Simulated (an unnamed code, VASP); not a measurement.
**As: VASP beside the unnamed code**

Contents of INCAR:

```
SYSTEM = As
ALGO = Normal
EDIFF = 1E-8
ENCUT = 520
ISIF = 2
ISMEAR = -1
LASPH = .True.
LCHARG = .False.
LEFG = .True.
LREAL = .False.
LWAVE = .False.
NBANDS = 12
NELM = 100
PREC = Accurate
SIGMA = 0.05
```

The input KPOINTS:

```
k-points
0
Gamma
  13 13 13
  0 0 0
```

File POSCAR:

```
As
1.0
    1.8671333092      1.0779899187      3.4623748656
   -1.8671333092      1.0779899187      3.4623748656
    0.0000000000     -2.1559798374      3.4623748656
As
2
Direct
    0.2275400000      0.2275400000      0.2275400000
    0.7724600000      0.7724600000      0.7724600000
```

Input for the unnamed code:

```yaml
crystal:
  lattice:
    - [1.8671333092, 1.0779899187, 3.4623748656]
    - [-1.8671333092, 1.0779899187, 3.4623748656]
    - [0.0, -2.1559798374, 3.4623748656]
  atoms:
    - { symbol: As, position: [0.22754, 0.22754, 0.22754] }
    - { symbol: As, position: [0.77246, 0.77246, 0.77246] }
kpoints:
  mp_grid: { grid: [13, 13, 13] }
scf:
  occupations: { method: fermi_dirac, width: 0.05 }
hamiltonian:
  xc: lda
  pseudopotentials: { kind: all_electron, datasets: crystal }
output:
  forces: true
  stress: true
  eigenvalues: true
  efg: { contact_densities: true }
```

Change from the starting cell: volume scaled by 0.98, crystal datasets.

Alike in both runs: task electric field gradients; functional LDA; k mesh 13 × 13 × 13; occupations fermi-dirac, width 0.05 eV; no spin polarisation.

```csv
,VASP,unnamed code
version,VASP 6.6.1,unnamed code
potentials or method,"VASP PAW LDA potentials, release 64 (As), cutoff 520 eV","all-electron PAW with datasets made for the crystal, scalar-relativistic"
```

```csv
,VASP,unnamed code,unnamed code less VASP
pressure (GPa),0.5,0.1,-0.45
"traceless stress, the component that is largest in VASP (GPa)",-1.09,-0.95,+0.138
rms of the force components (eV/Å),0.160,0.117,-0.0434
size of Vzz on the site where it differs most (V/Å²),45.9,49.2,+3.29
```

LDA's correlation is that of Perdew and Zunger in VASP and of Perdew and Wang (1992) in the unnamed code. Atom by atom the forces differ by 0.043 eV/Å (rms over components). The unnamed code ran all-electron here, and VASP with PAW potentials.

Time and hardware:

- unnamed code: 12 s of wall time on 1 thread of an Arm Neoverse V1, started by `dft run input.yaml --threads 1 --pin off --max-ram 3072MiB --backend cpu --events-out ev --progress --plain --runs-dir out`.

Each time is that of a single run on a shared host, so it is rough. A run may also have computed things that aren't shown. The unnamed code was a development build. These times show the scale of the cost.
